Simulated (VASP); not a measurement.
A run of VASP 6.6.1:

Contents of INCAR:

```
SYSTEM = MnS
ALGO = Normal
EDIFF = 1E-6
ENCUT = 500
GGA = PE
GGA_COMPAT = .FALSE.
ISIF = 2
ISMEAR = 0
ISPIN = 2
LASPH = .TRUE.
LCHARG = .TRUE.
LDAU = .TRUE.
LDAUJ = 0 0
LDAUL = 2 -1
LDAUPRINT = 1
LDAUTYPE = 2
LDAUU = 6 0
LELF = .TRUE.
LMAXMIX = 4
LORBIT = 11
LREAL = .FALSE.
LVHAR = .TRUE.
LWAVE = .FALSE.
MAGMOM = 5 0
NBANDS = 20
NELM = 200
PREC = Accurate
SIGMA = 0.05
```

KPOINTS

```
k-points
0
G
  6 6 6
  0 0 0
```

Contents of POSCAR:

```
MnS
1.0
    0.0000000000      2.6122498900      2.6122498900
    2.6122498900      0.0000000000      2.6122498900
    2.6122498900      2.6122498900      0.0000000000
Mn S
1 1
Direct
    0.0000000000      0.0000000000      0.0000000000
    0.5000000000      0.5000000000      0.5000000000
```

Potentials or basis: VASP PAW PBE potentials, release 64 (Mn_pv, S).

The run is started by

```sh
$ cat potpaw_PBE.64/Mn_pv/POTCAR potpaw_PBE.64/S/POTCAR > POTCAR
$ mpirun -np 1 vasp_std > vasp.out
```

Hardware: 1 thread of Intel Xeon 8481C, on a shared host.

Q: Estimate the wall time of this run.

A: Run time: 25 s on 1 thread of Intel Xeon 8481C, on a shared host, peak memory 0.17 GiB. Counts: scf iterations 15, k points 16.
